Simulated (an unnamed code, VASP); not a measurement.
## One calculation of NbZn3, two programs

```xyz
4
Lattice="4.0127 0.0000 0.0000 0.0000 4.0127 0.0000 0.0000 0.0000 3.9340" Properties=species:S:1:pos:R:3 pbc="T T T"
Nb    0.0000    0.0000    0.0000
Zn    0.0000    2.0063    1.9670
Zn    2.0063    0.0000    1.9670
Zn    2.0063    2.0063    0.0000
```

Change from the starting cell: equal xx and yy strain of +2 %.

Alike in both runs: task single point; functional PBEsol; k mesh 10 × 10 × 10; occupations fermi-dirac, width 0.05 eV; no spin polarisation.

|  | VASP | unnamed code |
| --- | --- | --- |
| version | VASP 6.6.1 | unnamed code |
| potentials or method | VASP PAW PBE potentials, release 64 (Nb_sv, Zn), cutoff 520 eV | all-electron LAPW, scalar-relativistic |

```tsv
	VASP	unnamed code	unnamed code less VASP
pressure (GPa)	-9.3	-9.5	-0.24
traceless stress, the component that is largest in VASP (GPa)	1.35	1.33	-0.011
```

VASP's potentials were made for PBE, not for PBEsol. The unnamed code ran all-electron here, and VASP with PAW potentials.

Cost of the runs:

|  | VASP | unnamed code |
| --- | --- | --- |
| wall time | not given | 141 s |
| run on | 1 core | 1 thread |
| processor | AMD EPYC 9R45 (Zen 5) | Arm Neoverse V1 |
| launch command | `mpirun -np 1 vasp_std > vasp.out` | `dft run input.yaml --threads 1 --pin off --max-ram 4096MiB --backend cpu --events-out ev --progress --plain --runs-dir out` |

Each run was timed once on a shared host, so it is rough. A time includes anything else that the run computed. The unnamed code was a development build. These times show the scale of the cost.
